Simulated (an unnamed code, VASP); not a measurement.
## SnO2: VASP beside the unnamed code

The input INCAR:

```
ALGO = Normal
EDIFF = 1E-7
ENCUT = 520
GGA = CA
ISIF = 2
ISMEAR = 0
LASPH = True
LCHARG = False
LREAL = False
LWAVE = False
NBANDS = 64
NELM = 80
PREC = Accurate
SIGMA = 0.05
```

The input KPOINTS:

```
k-points
0
Gamma
  6 6 6
```

The input POSCAR:

```
SnO2
1.0
    0.0000000000      4.4289551266      4.4289551266
    4.4289551266      0.0000000000      4.4289551266
    4.4289551266      4.4289551266      0.0000000000
Sn O
4 8
Direct
    0.1448692462      0.1051307538      0.6051307538
    0.6250000000      0.1250000000      0.1250000000
    0.1250000000      0.6250000000      0.1250000000
    0.1250000000      0.1250000000      0.1250000000
    0.8907311159      0.8907311159      0.8907311159
    0.8907311159      0.3278066522      0.8907311159
    0.8907311159      0.8907311159      0.3278066522
    0.3278066522      0.8907311159      0.8907311159
    0.9221933478      0.3592688841      0.3592688841
    0.3592688841      0.3592688841      0.9221933478
    0.3592688841      0.9221933478      0.3592688841
    0.3592688841      0.3592688841      0.3592688841
```

Input for the unnamed code:

```yaml
crystal:
  lattice:
    - [0.0, 4.4289551266, 4.4289551266]
    - [4.4289551266, 0.0, 4.4289551266]
    - [4.4289551266, 4.4289551266, 0.0]
  atoms:
    - { symbol: Sn, position: [0.1448692462, 0.1051307538, 0.6051307538] }
    - { symbol: Sn, position: [0.625, 0.125, 0.125] }
    - { symbol: Sn, position: [0.125, 0.625, 0.125] }
    - { symbol: Sn, position: [0.125, 0.125, 0.125] }
    - { symbol: O, position: [0.8907311159, 0.8907311159, 0.8907311159] }
    - { symbol: O, position: [0.8907311159, 0.3278066522, 0.8907311159] }
    - { symbol: O, position: [0.8907311159, 0.8907311159, 0.3278066522] }
    - { symbol: O, position: [0.3278066522, 0.8907311159, 0.8907311159] }
    - { symbol: O, position: [0.9221933478, 0.3592688841, 0.3592688841] }
    - { symbol: O, position: [0.3592688841, 0.3592688841, 0.9221933478] }
    - { symbol: O, position: [0.3592688841, 0.9221933478, 0.3592688841] }
    - { symbol: O, position: [0.3592688841, 0.3592688841, 0.3592688841] }
basis:
  ecutwfc: 420
kpoints:
  mp_grid: { grid: [6, 6, 6] }
hamiltonian:
  xc: lda
  pseudopotentials: { kind: paw, paw: { folder: soft_1 } }
scf:
  occupations: { method: gaussian, width: 0.05 }
output:
  forces: true
  stress: true
  eigenvalues: true
```

Alike in both runs: task single point; functional LDA; k mesh 6 × 6 × 6; occupations gaussian, width 0.05 eV; no spin polarisation.

|  | VASP | unnamed code |
| --- | --- | --- |
| version | VASP 6.6.1 | unnamed code |
| potentials or method | VASP PAW LDA potentials, release 64 (Sn_d, O) | scalar-relativistic, plane waves, PAW |
| plane-wave cutoff (eV) | 520 | 420 |
| valence electrons in the cell | 104 | 104 |

|  | VASP | unnamed code | unnamed code less VASP |
| --- | --- | --- | --- |
| gap on the k mesh at the Fermi level (eV) | 1.77 | 1.78 | +0.014 |
| least direct gap on the mesh (eV) | 1.77 | 1.78 | +0.014 |
| pressure (GPa) | 2.0 | 0.9 | -1.15 |
| traceless stress, the component that is largest in VASP (GPa) | 1.88 | 1.84 | -0.031 |
| rms of the force components (eV/Å) | 1.032 | 1.005 | -0.0270 |

The unnamed code warns that its potentials were made for another functional, while VASP's fit it. LDA's correlation is that of Perdew and Zunger in VASP and of Perdew and Wang (1992) in the unnamed code. Atom by atom the forces differ by 0.054 eV/Å (rms over components).

Cost of the runs:

- unnamed code: 17 s of wall time on 4 threads of an AMD EPYC 7R43 (Zen 3), started by `dft run input.yaml --threads 4 --pin off --max-ram 8192MiB --backend cpu --events-out ev --progress --plain --runs-dir out`.

Each time is that of a single run on a host shared with other jobs, which can slow it. A time includes anything else that the run computed. The unnamed code was a development build. These times show the scale of the cost.
